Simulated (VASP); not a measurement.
# TiTe2 (P-3m1) in VASP: further runs

Aim: see how the results for TiTe2 move with the level of theory and the settings. Levels: PBE, PBE+D4+U. Tasks: relaxation of shape and atoms at fixed volume, single point.

Program: VASP 6.6.1. These are calculated values, not measurements. Logs are shortened: lines on timing, memory, paths and dates and some standing lists are left out, and cuts for length are marked.

### Step 1. The cell of the first run

It takes space group P-3m1 (No. 164, trigonal). The conventional cell has a = 3.859 Å, b = 3.859 Å, c = 6.225 Å, α = 90.00°, β = 90.00°, γ = 120.00°. Within 3.6 Å of Ti (site symmetry -3m) lie 6 Te at 2.72 Å. Te (site symmetry 3m) has 3 Ti at 2.72 Å within 3.6 Å.

### Step 2. Relaxation of shape and atoms at fixed volume, PBE

INCAR reads:

```
ALGO = Normal
EDIFF = 1E-7
EDIFFG = -0.015
ENCUT = 500
GGA = PE
GGA_COMPAT = False
IBRION = 2
ISIF = 4
ISMEAR = 0
LASPH = True
LCHARG = False
LREAL = False
LWAVE = False
NELM = 120
NELMIN = 4
NSW = 60
PREC = Accurate
SIGMA = 0.05
```

KPOINTS reads:

```
k-points
0
Gamma
  8 8 4
```

POSCAR reads:

```
TiTe2
1.0
    3.8588782842     -0.0000000001      0.0000000000
   -1.9294391420      3.3418866243      0.0000000000
    0.0000000000      0.0000000000      6.2251715717
Ti Te
1 2
Direct
    0.0000000000      0.0000000000      0.0000000000
    0.3333333333      0.6666666667      0.2520000000
    0.6666666667      0.3333333333      0.7480000000
```

Potentials or basis: VASP PAW PBE potentials, release 64 (Ti_sv, Te).

Run with:

```
$ cat potpaw_PBE.64/Ti_sv/POTCAR potpaw_PBE.64/Te/POTCAR > POTCAR
$ mpirun -np 1 vasp_std > vasp.out
```

OUTCAR:

```text
EDIFF = 1E-7
   EDIFFG = -0.015
   ENCUT = 500
   GGA = PE
   IBRION = 2
   ISIF = 4
   ISMEAR = 0
   LASPH = True
   LREAL = False
   NELM = 120
   NELMIN = 4
   NSW = 60
   PREC = Accurate

 ion  position               nearest neighbor table
   1  0.000  0.000  0.000-   2 2.72   3 2.72   3 2.72   2 2.72   3 2.72   2 2.72
   2  0.333  0.667  0.252-   1 2.72   1 2.72   1 2.72
   3  0.667  0.333  0.748-   1 2.72   1 2.72   1 2.72

  LATTYP: Found a hexagonal cell.
 ALAT       =     3.8588782842
 C/A-ratio  =     1.6132075472

  Lattice vectors:

 A1 = (   3.8588782842,  -0.0000000001,   0.0000000000)
 A2 = (  -1.9294391420,   3.3418866243,   0.0000000000)
 A3 = (   0.0000000000,   0.0000000000,   6.2251715717)

Analysis of symmetry for initial positions (statically):
=====================================================================
 Subroutine PRICEL returns:
 Original cell was already a primitive cell.

 Routine SETGRP: Setting up the symmetry group for a
 hexagonal supercell.

 Subroutine GETGRP returns: Found 12 space group operations
 (whereof 12 operations were pure point group operations)
 out of a pool of 24 trial point group operations.

The static configuration has the point symmetry D_3d.

Analysis of symmetry for dynamics (positions and initial velocities):
=====================================================================
 Subroutine PRICEL returns:
 Original cell was already a primitive cell.

 Routine SETGRP: Setting up the symmetry group for a
 hexagonal supercell.

 Subroutine GETGRP returns: Found 12 space group operations
 (whereof 12 operations were pure point group operations)
 out of a pool of 24 trial point group operations.

The dynamic configuration has the point symmetry D_3d.

 Subroutine INISYM returns: Found 12 space group operations
 (whereof 12 operations are pure point group operations),
 and found     1 'primitive' translations

----------------------------------------------------------------------------------------

                                     Primitive cell

  volume of cell :      80.2794

  direct lattice vectors                    reciprocal lattice vectors
     3.858878284 -0.000000000  0.000000000     0.259142664  0.149616087  0.000000000
    -1.929439142  3.341886624  0.000000000     0.000000000  0.299232174  0.000000000
     0.000000000  0.000000000  6.225171572     0.000000000  0.000000000  0.160638143

  length of vectors
     3.858878284  3.858878284  6.225171572     0.299232174  0.299232174  0.160638143

  position of ions in fractional coordinates (direct lattice)
     0.000000000  0.000000000  0.000000000
     0.333333333  0.666666667  0.252000000
     0.666666667  0.333333333  0.748000000

  ion indices of the primitive-cell ions
   primitive index   ion index
                 1           1
                 2           2
                 3           3

----------------------------------------------------------------------------------------

 KPOINTS: k-points

Automatic generation of k-mesh.
 Grid dimensions read from file:
 generate k-points for:    8    8    4

 Generating k-lattice:

  Cartesian coordinates                     Fractional coordinates (reciprocal lattice)
     0.032392833  0.018702011  0.000000000     0.125000000  0.000000000  0.000000000
     0.000000000  0.037404022  0.000000000     0.000000000  0.125000000  0.000000000
     0.000000000  0.000000000  0.040159536     0.000000000  0.000000000  0.250000000

  Length of vectors
     0.037404022  0.037404022  0.040159536

  Shift w.r.t. Gamma in fractional coordinates (k-lattice)
     0.000000000  0.000000000  0.000000000

 Subroutine IBZKPT returns following result:
 ===========================================

 Found     35 irreducible k-points:

 Following reciprocal coordinates:
            Coordinates               Weight
  0.000000  0.000000  0.000000      1.000000
  0.125000  0.000000  0.000000      6.000000
  0.250000  0.000000  0.000000      6.000000
  0.375000  0.000000  0.000000      6.000000
  0.500000  0.000000  0.000000      3.000000
  0.125000  0.125000  0.000000      6.000000
[... 16 lines left out ...]
 -0.125000  0.500000  0.250000     12.000000
  0.250000  0.250000  0.250000     12.000000
 [... further k-points ...]
   k-points           NKPTS =     35   k-points in BZ     NKDIM =     35   number of bands    NBANDS=     16
   number of dos      NEDOS =    301   number of ions     NIONS =      3
   total plane-waves  NPLWV =  37632
   dimension x,y,z NGX =    28 NGY =   28 NGZ =   48
   dimension x,y,z NGXF=    56 NGYF=   56 NGZF=   96
   ions per type =               1   2
   NGX,Y,Z   is equivalent  to a cutoff of  12.06, 12.06, 12.82 a.u.
   NGXF,Y,Z  is equivalent  to a cutoff of  24.13, 24.13, 25.64 a.u.
 SYSTEM =  unknown system
   PREC   = accura    normal or accurate (medium, high low for compatibility)
   ISTART =      0    job   : 0-new  1-cont  2-samecut
[... 49 lines left out ...]

 Free energy of the ion-electron system (eV)
  ---------------------------------------------------
  ext. energy  EPLUGINS =         0.00000000
  ---------------------------------------------------
  free energy    TOTEN  =       -16.08414085 eV

  energy without entropy =      -16.08277518  energy(sigma->0) =      -16.08345801

------------------------ aborting loop because EDIFF is reached ----------------------------------------

  FORCE on cell =-STRESS in cart. coord.  units (eV):
  Direction    XX          YY          ZZ          XY          YZ          ZX
  --------------------------------------------------------------------------------------
  -------------------------------------------------------------------------------------
  Total        0.9396373      0.9396373      3.5255724      0.0000000     -0.0000000      0.0000000
  in kB       18.7528259     18.7528259     70.3616647      0.0000000     -0.0000000      0.0000000
  external PRESSURE =      35.9557721 kB  Pullay stress =       0.0000000 kB

 VOLUME and BASIS-vectors are now :
 -----------------------------------------------------------------------------
  energy-cutoff  :      500.00
  volume of cell :       80.28
      direct lattice vectors                 reciprocal lattice vectors
     3.858878284 -0.000000000  0.000000000     0.259142664  0.149616087  0.000000000
    -1.929439142  3.341886624  0.000000000     0.000000000  0.299232174  0.000000000
     0.000000000  0.000000000  6.225171572     0.000000000  0.000000000  0.160638143
[... 223 lines left out ...]
 POSITION                                       TOTAL-FORCE (eV/Angst)
 -----------------------------------------------------------------------------------
     -0.00000     -0.00000      6.55359        -0.000000     -0.000000      0.000000
     -0.00000      2.17138      1.72126         0.000000      0.000000     -0.018482
      1.88047      1.08569      4.83233        -0.000000     -0.000000      0.018482
 -----------------------------------------------------------------------------------
    total drift:                               -0.000000      0.000000      0.000000

  FREE ENERGIE OF THE ION-ELECTRON SYSTEM (eV)
  ---------------------------------------------------
  free  energy   TOTEN  =       -16.2109481188 eV

  energy  without entropy=      -16.2089010739  energy(sigma->0) =      -16.20992460

--------------------------------------- Ionic step        8  -------------------------------------------

 number of electron      24.0000000 magnetization

 Free energy of the ion-electron system (eV)
  ---------------------------------------------------
  ext. energy  EPLUGINS =         0.00000000
  ---------------------------------------------------
  free energy    TOTEN  =       -16.21099622 eV

  energy without entropy =      -16.20892312  energy(sigma->0) =      -16.20995967

 E-fermi :   6.7987     XC(G=0):  -9.8580

 val. band max:        6.7843560076   @ k =   0.1250   0.0000   0.0000
 cond. band min:       6.8094957751   @ k =   0.0000   0.1250   0.2500
 fundamental gap:      0.0251397676
 Fermi energy:         6.7987213107

 k-point     1 :       0.0000    0.0000    0.0000
  band No.  band energies     occupation
      1     -50.6532      2.00000
      2     -26.9083      2.00000
      3     -26.9083      2.00000
      4     -26.8758      2.00000
      5      -5.5870      2.00000
      6      -4.1272      2.00000
[... 8 lines left out ...]
     15       7.9347      0.00000
     16       9.9057      0.00000
[... 419 lines left out ...]
 k-point    24 :       0.2500    0.2500    0.2500
  band No.  band energies     occupation
      1     -50.6501      2.00000
      2     -26.9432      2.00000
      3     -26.9266      2.00000
      4     -26.8658      2.00000
      5      -3.8989      2.00000
      6      -3.5606      2.00000
[... 8 lines left out ...]
     15       8.1690      0.00000
     16       8.8832      0.00000

 [... further k-points ...]

------------------------ aborting loop because EDIFF is reached ----------------------------------------

  FORCE on cell =-STRESS in cart. coord.  units (eV):
  Direction    XX          YY          ZZ          XY          YZ          ZX
  --------------------------------------------------------------------------------------
  -------------------------------------------------------------------------------------
  Total        0.4551180      0.4551180      0.4570747      0.0000000     -0.0000000      0.0000000
  in kB        9.0830253      9.0830253      9.1220752      0.0000000     -0.0000000      0.0000000
  external PRESSURE =       9.0960419 kB  Pullay stress =       0.0000000 kB

 VOLUME and BASIS-vectors are now :
 -----------------------------------------------------------------------------
  energy-cutoff  :      500.00
  volume of cell :       80.28
      direct lattice vectors                 reciprocal lattice vectors
     3.762466844 -0.000000000 -0.000000000     0.265783073  0.153449929 -0.000000000
    -1.881233422  3.258391868  0.000000000     0.000000000  0.306899858  0.000000000
     0.000000000 -0.000000000  6.548293300     0.000000000 -0.000000000  0.152711547

 POSITION                                       TOTAL-FORCE (eV/Angst)
 -----------------------------------------------------------------------------------
      1.88123      3.25839      0.00000        -0.000000     -0.000000      0.000000
     -0.00000      2.17226      1.71832        -0.000000      0.000000     -0.000122
      1.88123      1.08613      4.82997         0.000000     -0.000000      0.000122
 -----------------------------------------------------------------------------------
    total drift:                               -0.000000      0.000000      0.000000

  FREE ENERGIE OF THE ION-ELECTRON SYSTEM (eV)
  ---------------------------------------------------
  free  energy   TOTEN  =       -16.2109962243 eV

  energy  without entropy=      -16.2089231204  energy(sigma->0) =      -16.20995967

 reached required accuracy - stopping structural energy minimisation
```

Wall time 3 min (1 thread of Intel Xeon 8481C, shared host); peak memory 0.22 GiB.

Results:

```
Free energy               : -16.2110 eV
Energy gained by relaxing : 42.3 meV/atom
Ionic steps               : 8
Pressure after relaxing   : 0.9 GPa
Band gap on the k mesh    : zero (bands 12 and 13 overlap by 0.69 eV)
```

Step by step:
```csv
step,energy change (eV),largest force (eV/Å),pressure (GPa),volume (Å³)
1,0.0000,0.9292,3.60,80.28
2,-0.1084,0.3180,1.79,80.28
3,-0.1257,0.0145,0.87,80.28
4,-0.1261,0.0373,0.70,80.28
5,-0.1261,0.0548,0.64,80.28
6,-0.1264,0.0444,0.70,80.28
7,-0.1268,0.0185,0.85,80.28
8,-0.1269,0.0001,0.91,80.28
```

Final structure:
```
Ti Te
1.0
     3.76247    0.00000    0.00000
    -1.88123    3.25839    0.00000
     0.00000    0.00000    6.54829
Ti Te
1 2
Direct
  0.00000 0.00000 0.00000
  0.33333 0.66667 0.26241
  0.66667 0.33333 0.73759
```

Caveat: spin-orbit coupling is left out, which moves the levels of the heavy elements; this functional lacks dispersion, which binds layers or chains, so the pressure and a relaxed spacing across them are unreliable.

### Step 3. Single point, PBE+D4+U

INCAR reads:

```
PREC = Accurate ; ENCUT = 500
EDIFF = 1E-6 ; ISMEAR = 0
SIGMA = 0.05 ; LREAL = F
LASPH = T ; NELM = 200
ALGO = Normal ; ISIF = 2
LWAVE = F ; LCHARG = F
LMAXMIX = 4 ; LDAU = T
LDAUTYPE = 2 ; LDAUL = 2 -1
LDAUU = 2 0 ; LDAUJ = 0 0
LDAUPRINT = 1 ; GGA = PE
IVDW = 13 ; NBANDS = 19
GGA_COMPAT = F
```

KPOINTS reads:

```
Automatic mesh
0
Gamma
  8 8 4
```

POSCAR reads:

```
TiTe2
1.0
    3.7623956771     -0.0000000001      0.0000000000
   -1.8811978385      3.2583302355      0.0000000000
    0.0000000000      0.0000000000      6.5485410275
Ti Te
1 2
Direct
    0.0000000000      0.0000000000      0.0000000000
    0.3333333333      0.6666666667      0.2622674881
    0.6666666667      0.3333333333      0.7377325119
```

Potentials or basis: VASP PAW PBE potentials, release 64 (Ti_sv, Te).

Run with:

```
$ cat potpaw_PBE.64/Ti_sv/POTCAR potpaw_PBE.64/Te/POTCAR > POTCAR
$ mpirun -np 1 vasp_std > vasp.out
```

Wall time 59 s (1 thread of Intel Xeon (Emerald Rapids), shared host); peak memory 0.21 GiB.

Results (log left out):

| Item | Value |
| --- | --- |
| Free energy | -16.0227 eV |
| Pressure | -0.1 GPa |
| Largest force | 0.065 eV/Å |
| Band gap on the k mesh | zero (bands 12 and 13 overlap by 0.69 eV) |
| Dispersion energy per atom | -0.419 eV |

Forces in eV/Å, atoms in the order of the input:
```
Ti   0.000  0.000  0.000
Te   0.000  0.000  0.065
Te   0.000  0.000 -0.065
```

Stress tensor (GPa, compression positive):
```
 0.07  0.00  0.00
 0.00  0.07  0.00
 0.00  0.00 -0.56
```

Levels at points of the mesh, in eV from the Fermi level:
| k point | band 10 | band 11 | band 12 | band 13 | band 14 | band 15 |
| --- | --- | --- | --- | --- | --- | --- |
| (0.00, 0.00, 0.00) | 0.39 | 0.45 | 0.46 | 0.46 | 1.02 | 1.02 |
| (0.50, 0.00, 0.00) | -2.47 | -1.85 | -1.19 | 0.05 | 1.29 | 1.66 |
| (0.00, 0.00, 0.50) | -1.66 | 0.46 | 0.46 | 0.72 | 0.72 | 1.12 |
| (0.50, 0.00, 0.50) | -2.10 | -1.13 | -0.70 | -0.22 | 1.28 | 1.63 |

Eigenvalues of the final occupation matrices:
| site | spin | trace | eigenvalues |
| --- | --- | --- | --- |
| site 1 d | 1 | 0.91 | 0.10 0.12 0.12 0.29 0.29 |
| site 1 d | 2 | 0.91 | 0.10 0.12 0.12 0.29 0.29 |

Caveat: spin-orbit coupling is left out, which moves the levels of the heavy elements; U without spin polarisation on a metal has little footing; the U is typed as a test and isn't derived for this compound.

### Step 4. Single point, PBE

INCAR reads:

```
  PREC = Accurate
  ENCUT = 500
  EDIFF = 1E-6
  ISMEAR = 0
  SIGMA = 0.05
  LREAL = False
  LASPH = True
  NELM = 120
  ALGO = Normal
  ISIF = 2
  LWAVE = False
  LCHARG = False
  GGA = PE
  NBANDS = 19
  GGA_COMPAT = False
```

KPOINTS reads:

```
regular mesh
0
Gamma
  6 6 4
```

POSCAR is that of step 3.

Run with:

```
$ cat potpaw_PBE.64/Ti_sv/POTCAR potpaw_PBE.64/Te/POTCAR > POTCAR
$ mpirun -np 1 vasp_std > vasp.out
```

Wall time 33 s (1 thread of Intel Xeon 8481C, shared host); peak memory 0.2 GiB.

The run converged. Its results:

| Property | Result |
| --- | --- |
| Free energy | -16.2033 eV |
| Pressure | 0.7 GPa |
| Largest force | 0.045 eV/Å |
| Band gap on the k mesh | zero (bands 12 and 13 overlap by 0.70 eV) |

Forces on the atoms (eV/Å):
```
Ti   0.000  0.000  0.000
Te   0.000  0.000 -0.045
Te   0.000  0.000  0.045
```

Stress tensor (GPa, compression positive):
```
0.90 0.00 0.00
0.00 0.90 0.00
0.00 0.00 0.39
```

Levels at points of the mesh, in eV from the Fermi level:
```tsv
k point	band 10	band 11	band 12	band 13	band 14	band 15
(0.00, 0.00, 0.00)	0.35	0.44	0.44	0.49	1.13	1.13
(0.50, 0.00, 0.00)	-2.39	-1.72	-1.07	0.03	1.21	1.54
(0.00, 0.00, 0.50)	-1.54	0.43	0.43	0.83	0.83	1.03
(0.50, 0.00, 0.50)	-1.98	-1.01	-0.56	-0.26	1.20	1.52
```

Caveat: spin-orbit coupling is left out, which moves the levels of the heavy elements; this functional lacks dispersion, which binds layers or chains, so the pressure and a relaxed spacing across them are unreliable.

### Step 5. Single point, PBE

INCAR reads:

```
SYSTEM = TiTe2
ALGO = Normal
EDIFF = 1E-6
ENCUT = 500
GGA = PE
GGA_COMPAT = .False.
ISIF = 2
ISMEAR = 0
LASPH = .True.
LCHARG = .False.
LREAL = .False.
LWAVE = .False.
NBANDS = 19
NELM = 120
PREC = Accurate
SIGMA = 0.05
```

KPOINTS reads:

```
k-points
0
Gamma
  8 8 4
  0 0 0
```

POSCAR is that of step 4.

Run with:

```
$ cat potpaw_PBE.64/Ti_sv/POTCAR potpaw_PBE.64/Te/POTCAR > POTCAR
$ mpirun -np 1 vasp_std > vasp.out
```

Run time: 56 s. Hardware: 1 thread of Intel Xeon 8481C, shared host; peak memory 0.21 GiB.

The run converged. Its results:

* Free energy: -16.2112 eV
* Pressure: 0.9 GPa
* Largest force: 0.008 eV/Å
* Band gap on the k mesh: zero (bands 12 and 13 overlap by 0.69 eV)

Forces on the atoms (eV/Å):
```
Ti   0.000  0.000  0.000
Te   0.000  0.000  0.008
Te   0.000  0.000 -0.008
```

Levels at points of the mesh, in eV from the Fermi level:
| k point | band 10 | band 11 | band 12 | band 13 | band 14 | band 15 |
| --- | --- | --- | --- | --- | --- | --- |
| (0.00, 0.00, 0.00) | 0.34 | 0.43 | 0.43 | 0.51 | 1.14 | 1.14 |
| (0.50, 0.00, 0.00) | -2.38 | -1.72 | -1.06 | 0.03 | 1.19 | 1.53 |
| (0.00, 0.00, 0.50) | -1.55 | 0.42 | 0.42 | 0.84 | 0.84 | 1.02 |
| (0.50, 0.00, 0.50) | -1.98 | -1.00 | -0.56 | -0.27 | 1.19 | 1.51 |

Caveat: spin-orbit coupling is left out, which moves the levels of the heavy elements; this functional lacks dispersion, which binds layers or chains, so the pressure and a relaxed spacing across them are unreliable.

### Step 6. Overview

| task | level | U | cell | k mesh | gap on the mesh (eV) | pressure (GPa) | largest force (eV/Å) |
| --- | --- | --- | --- | --- | --- | --- | --- |
| relaxation of shape and atoms at fixed volume | PBE | - | relaxed from a = 3.859, b = 3.859, c = 6.225 Å, angles 90.0, 90.0, 120.0°, 3 atoms, atomic positions A | 8 × 8 × 4 | none | 0.9 | - |
| single point | PBE+D4+U | Ti d U = 2.0 eV | a = 3.762, b = 3.762, c = 6.549 Å, angles 90.0, 90.0, 120.0°, 3 atoms, atomic positions B | 8 × 8 × 4 | none | -0.1 | 0.06 |
| single point | PBE | - | a = 3.762, b = 3.762, c = 6.549 Å, angles 90.0, 90.0, 120.0°, 3 atoms, atomic positions B | 6 × 6 × 4 | none | 0.7 | 0.04 |
| single point | PBE | - | a = 3.762, b = 3.762, c = 6.549 Å, angles 90.0, 90.0, 120.0°, 3 atoms, atomic positions B | 8 × 8 × 4 | none | 0.9 | 0.01 |

Alike in all rows: potentials or basis VASP PAW PBE potentials, release 64 (Ti_sv, Te); no spin polarisation; cutoff (eV) 500; smearing gaussian 0.05 eV.

Caveats: spin-orbit coupling is left out, which moves the levels of the heavy elements; this functional lacks dispersion, which binds layers or chains, so the pressure and a relaxed spacing across them are unreliable (at least some runs); U without spin polarisation on a metal has little footing (at least some runs); the U is typed as a test and isn't derived for this compound (at least some runs).

Total energies depend on the potentials used, so only differences within one code and one set of settings carry meaning.

The gap in the log of VASP goes by the Fermi energy; the results here count the filled bands.